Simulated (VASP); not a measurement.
# InSb (F-43m) in VASP: further runs

The runs below take InSb through single point, with PBE.

All numbers are computed with VASP 6.6.1; they aren't measurements. Logs are shortened: lines on timing, memory, paths and dates and some standing lists are left out, and cuts for length are marked.

## Step 1: The cell of the first run

It takes space group F-43m (No. 216, cubic). The conventional cell has a = 6.478 Å, b = 6.478 Å, c = 6.478 Å, α = 90.00°, β = 90.00°, γ = 90.00°. In (site symmetry -43m) has 4 Sb at 2.81 Å within 3.7 Å. Sb (site symmetry -43m) has 4 In at 2.81 Å within 3.7 Å.

## Step 2: Single point, PBE

The input, INCAR:

```
SYSTEM = InSb
ALGO = Normal
EDIFF = 1E-6
ENCUT = 500
GGA = PE
GGA_COMPAT = .False.
ISIF = 2
ISMEAR = 0
LASPH = .True.
LCHARG = .False.
LREAL = .False.
LWAVE = .False.
NBANDS = 16
NELM = 120
PREC = Accurate
SIGMA = 0.1
```

The input, KPOINTS:

```
k-points
0
Gamma
  18 18 18
  0 0 0
```

The input, POSCAR:

```
InSb
1.0
    0.0000000000      3.2391000000      3.2391000000
    3.2391000000      0.0000000000      3.2391000000
    3.2391000000      3.2391000000      0.0000000000
In Sb
1 1
Direct
    0.0000000000      0.0000000000      0.0000000000
    0.2500000000      0.2500000000      0.2500000000
```

Potentials or basis: VASP PAW PBE potentials, release 64 (In_d, Sb).

Run with:

```
$ cat potpaw_PBE.64/In_d/POTCAR potpaw_PBE.64/Sb/POTCAR > POTCAR
$ mpirun -np 1 vasp_std > vasp.out
```

OUTCAR:

```text
SYSTEM = InSb
   EDIFF = 1E-6
   ENCUT = 500
   GGA = PE
   ISIF = 2
   ISMEAR = 0
   LASPH = .True.
   LREAL = .False.
   NELM = 120
   PREC = Accurate

 ion  position               nearest neighbor table
   1  0.000  0.000  0.000-   2 2.81   2 2.81   2 2.81   2 2.81
   2  0.250  0.250  0.250-   1 2.81   1 2.81   1 2.81   1 2.81

  LATTYP: Found a face centered cubic cell.
 ALAT       =     6.4782000000

  Lattice vectors:

 A1 = (   0.0000000000,   3.2391000000,   3.2391000000)
 A2 = (   3.2391000000,   0.0000000000,   3.2391000000)
 A3 = (   3.2391000000,   3.2391000000,   0.0000000000)

Analysis of symmetry for initial positions (statically):
=====================================================================
 Subroutine PRICEL returns:
 Original cell was already a primitive cell.

 Routine SETGRP: Setting up the symmetry group for a
 face centered cubic supercell.

 Subroutine GETGRP returns: Found 24 space group operations
 (whereof 24 operations were pure point group operations)
 out of a pool of 48 trial point group operations.

The static configuration has the point symmetry T_d .

Analysis of symmetry for dynamics (positions and initial velocities):
=====================================================================
 Subroutine PRICEL returns:
 Original cell was already a primitive cell.

 Routine SETGRP: Setting up the symmetry group for a
 face centered cubic supercell.

 Subroutine GETGRP returns: Found 24 space group operations
 (whereof 24 operations were pure point group operations)
 out of a pool of 48 trial point group operations.

The dynamic configuration has the point symmetry T_d .

 Subroutine INISYM returns: Found 24 space group operations
 (whereof 24 operations are pure point group operations),
 and found     1 'primitive' translations

----------------------------------------------------------------------------------------

                                     Primitive cell

  volume of cell :      67.9678

  direct lattice vectors                    reciprocal lattice vectors
     0.000000000  3.239100000  3.239100000    -0.154363867  0.154363867  0.154363867
     3.239100000  0.000000000  3.239100000     0.154363867 -0.154363867  0.154363867
     3.239100000  3.239100000  0.000000000     0.154363867  0.154363867 -0.154363867

  length of vectors
     4.580779150  4.580779150  4.580779150     0.267366060  0.267366060  0.267366060

  position of ions in fractional coordinates (direct lattice)
     0.000000000  0.000000000  0.000000000
     0.250000000  0.250000000  0.250000000

  ion indices of the primitive-cell ions
   primitive index   ion index
                 1           1
                 2           2

----------------------------------------------------------------------------------------

 KPOINTS: k-points

Automatic generation of k-mesh.
 Grid dimensions read from file:
 generate k-points for:   18   18   18

 Generating k-lattice:

  Cartesian coordinates                     Fractional coordinates (reciprocal lattice)
    -0.008575770  0.008575770  0.008575770     0.055555556  0.000000000  0.000000000
     0.008575770 -0.008575770  0.008575770     0.000000000  0.055555556  0.000000000
     0.008575770  0.008575770 -0.008575770     0.000000000  0.000000000  0.055555556

  Length of vectors
     0.014853670  0.014853670  0.014853670

  Shift w.r.t. Gamma in fractional coordinates (k-lattice)
     0.000000000  0.000000000  0.000000000

 Subroutine IBZKPT returns following result:
 ===========================================

 Found    195 irreducible k-points:

 Following reciprocal coordinates:
            Coordinates               Weight
  0.000000  0.000000  0.000000      1.000000
  0.055556  0.000000  0.000000      8.000000
  0.111111  0.000000  0.000000      8.000000
  0.166667  0.000000  0.000000      8.000000
  0.222222  0.000000  0.000000      8.000000
  0.277778  0.000000  0.000000      8.000000
[... 16 lines left out ...]
 -0.277778  0.055556  0.000000     24.000000
 -0.222222  0.055556  0.000000     24.000000
 [... further k-points ...]
   k-points           NKPTS =    195   k-points in BZ     NKDIM =    195   number of bands    NBANDS=     16
   number of dos      NEDOS =    301   number of ions     NIONS =      2
   total plane-waves  NPLWV =  46656
   dimension x,y,z NGX =    36 NGY =   36 NGZ =   36
   dimension x,y,z NGXF=    72 NGYF=   72 NGZF=   72
   ions per type =               1   1
   NGX,Y,Z   is equivalent  to a cutoff of  13.07, 13.07, 13.07 a.u.
   NGXF,Y,Z  is equivalent  to a cutoff of  26.13, 26.13, 26.13 a.u.
 SYSTEM =  InSb
   PREC   = accura    normal or accurate (medium, high low for compatibility)
   ISTART =      0    job   : 0-new  1-cont  2-samecut
   ICHARG =      2    charge: 1-file 2-atom 10-const
   ISPIN  =      1    spin polarized calculation?
   LNONCOLLINEAR =      F non collinear calculations
   LSORBIT =      F    spin-orbit coupling
   LASPH  =      T    aspherical Exc in radial PAW
   ENCUT  =  500.0 eV  36.75 Ry    6.06 a.u.   8.35  8.35  8.35*2*pi/ulx,y,z
   NELM   =    120;   NELMIN=  2; NELMDL= -5     # of ELM steps
   EDIFF  = 0.1E-05   stopping-criterion for ELM
   LREAL  =      F    real-space projection
   EDIFFG = 0.1E-04   stopping-criterion for IOM
   NSW    =      0    number of steps for IOM
   IBRION =     -1    ionic relax: 0-MD 1-quasi-New 2-CG
   NFREE  =      0    steps in history (QN), initial steepest desc. (CG)
   ISIF   =      2    stress and relaxation
   ISYM   =      2    0-nonsym 1-usesym 2-fastsym
   POTIM  = 0.5000    time-step for ionic-motion
   TEBEG  =    0.0;   TEEND  =   0.0 temperature during run
   PSTRESS=    0.0 pullay stress
   NELECT =      18.0000    total number of electrons
   NUPDOWN=      -1.0000    fix difference up-down
   EMIN   =  10.00;   EMAX   =-10.00  energy-range for DOS
   EFERMI =   0.00;   METHOD = LEGACY
   ISMEAR =     0;   SIGMA  =   0.10  broadening in eV -4-tet -1-fermi 0-gaus
   EFERMI_NEDOS =   21; number of points for ismear=-14 and -15
   IALGO  =     38    algorithm
   IMIX   =      4    mixing-type and parameters
     AMIX     =   0.40;   BMIX     =  1.00
     AMIX_MAG =   1.60;   BMIX_MAG =  1.00
  volume/ion in A,a.u.               =      33.98       229.33
  Fermi-wavevector in a.u.,A,eV,Ry     =   1.051311  1.986690 15.037912  1.105255
  Thomas-Fermi vector in A             =   2.186349
   LORBIT       =      0    0 simple, 1 ext, 2 COOP (PROOUT), +10 PAW based schemes
   GGA     = PE    functional components
   LHFCALC =     F    Hartree Fock is set to
   AEXX    =    0.0000 exact exchange contribution
   IVDW    =     0    specifies the selected vdW correction
   LEPSILON=     F    determine dielectric tensor
   LRPA    =     F    only Hartree local field effects (RPA)
 non-spin polarized calculation
 Gauss-broadening in eV      SIGMA  =   0.10
  energy-cutoff  :      500.00
  volume of cell :       67.97
 maximum number of plane-waves:      1759
 NGX is ok and might be reduce to    36

 number of electron      17.9999993 magnetization

 Free energy of the ion-electron system (eV)
  ---------------------------------------------------
  ext. energy  EPLUGINS =         0.00000000
  ---------------------------------------------------
  free energy    TOTEN  =        -6.90734847 eV

  energy without entropy =       -6.90729492  energy(sigma->0) =       -6.90732169

 E-fermi :   5.2012     XC(G=0):  -8.6877

 val. band max:        5.1089737445   @ k =   0.0000   0.0000   0.0000
 cond. band min:       5.6353489813   @ k =   0.0556   0.0000   0.0000
 fundamental gap:      0.5263752368
 Fermi energy:         5.2012414560

 k-point     1 :       0.0000    0.0000    0.0000
  band No.  band energies     occupation
      1      -9.4972      2.00000
      2      -9.4972      2.00000
      3      -9.4972      2.00000
      4      -9.4119      2.00000
      5      -9.4119      2.00000
      6      -5.6112      2.00000
[... 8 lines left out ...]
     15      13.3899      0.00000
     16      13.3899      0.00000

 k-point     2 :       0.0556    0.0000    0.0000
  band No.  band energies     occupation
      1      -9.4987      2.00000
      2      -9.4965      2.00000
      3      -9.4965      2.00000
      4      -9.4120      2.00000
      5      -9.4120      2.00000
      6      -5.5830      2.00000
[... 8 lines left out ...]
     15      13.0676      0.00000
     16      13.0676      0.00000

 k-point     3 :       0.1111    0.0000    0.0000
  band No.  band energies     occupation
      1      -9.5029      2.00000
      2      -9.4946      2.00000
      3      -9.4946      2.00000
      4      -9.4121      2.00000
      5      -9.4121      2.00000
      6      -5.4989      2.00000
[... 8 lines left out ...]
     15      12.6823      0.00000
     16      12.6823      0.00000

 k-point     4 :       0.1667    0.0000    0.0000
  band No.  band energies     occupation
      1      -9.5093      2.00000
      2      -9.4918      2.00000
      3      -9.4918      2.00000
      4      -9.4122      2.00000
      5      -9.4122      2.00000
      6      -5.3622      2.00000
[... 8 lines left out ...]
     15      12.4283      0.00000
     16      12.4283      0.00000
[... 324 lines left out ...]
 k-point    22 :      -0.3333    0.0556    0.0000
  band No.  band energies     occupation
      1      -9.5361      2.00000
      2      -9.4813      2.00000
      3      -9.4802      2.00000
      4      -9.4123      2.00000
      5      -9.4105      2.00000
      6      -4.6157      2.00000
[... 8 lines left out ...]
     15      12.6306      0.00000
     16      13.5823      0.00000

 k-point    23 :      -0.2778    0.0556    0.0000
  band No.  band energies     occupation
      1      -9.5291      2.00000
      2      -9.4842      2.00000
      3      -9.4826      2.00000
      4      -9.4129      2.00000
      5      -9.4109      2.00000
      6      -4.8559      2.00000
[... 8 lines left out ...]
     15      12.2368      0.00000
     16      13.1321      0.00000

 k-point    24 :      -0.2222    0.0556    0.0000
  band No.  band energies     occupation
      1      -9.5212      2.00000
      2      -9.4876      2.00000
      3      -9.4855      2.00000
      4      -9.4132      2.00000
      5      -9.4112      2.00000
      6      -5.0848      2.00000
[... 8 lines left out ...]
     15      12.0967      0.00000
     16      12.8612      0.00000

 [... further k-points ...]
[... 5 lines left out ...]
  --------------------------------------------------------------------------------------
  -------------------------------------------------------------------------------------
  Total        1.3202789      1.3202789      1.3202789     -0.0000000      0.0000000     -0.0000000
  in kB       31.1224080     31.1224080     31.1224080     -0.0000000      0.0000000     -0.0000000
  external PRESSURE =      31.1224080 kB  Pullay stress =       0.0000000 kB

 VOLUME and BASIS-vectors are now :
 -----------------------------------------------------------------------------
  energy-cutoff  :      500.00
  volume of cell :       67.97
      direct lattice vectors                 reciprocal lattice vectors
     0.000000000  3.239100000  3.239100000    -0.154363867  0.154363867  0.154363867
     3.239100000  0.000000000  3.239100000     0.154363867 -0.154363867  0.154363867
     3.239100000  3.239100000  0.000000000     0.154363867  0.154363867 -0.154363867

 POSITION                                       TOTAL-FORCE (eV/Angst)
 -----------------------------------------------------------------------------------
      0.00000      0.00000      0.00000         0.000000      0.000000      0.000000
      1.61955      1.61955      1.61955        -0.000000     -0.000000     -0.000000
 -----------------------------------------------------------------------------------
    total drift:                                0.000000      0.000000      0.000000

  FREE ENERGIE OF THE ION-ELECTRON SYSTEM (eV)
  ---------------------------------------------------
  free  energy   TOTEN  =        -6.9073484654 eV

  energy  without entropy=       -6.9072949168  energy(sigma->0) =       -6.90732169
```

It took 4.5 min on 1 thread of Intel Xeon 8481C, shared host; peak memory 0.36 GiB.

Results:

- Free energy: -6.9073 eV
- Pressure: 3.1 GPa
- Band gap on the k mesh: zero (filled and empty bands touch)

Caveat: the cell stands under pressure; semilocal functionals underestimate gaps, and a narrow one can read as zero; spin-orbit coupling is left out, which moves the levels of the heavy elements.

(Part 1 of 2 ends here.)

The gap in the log of VASP goes by the Fermi energy; the results here count the filled bands.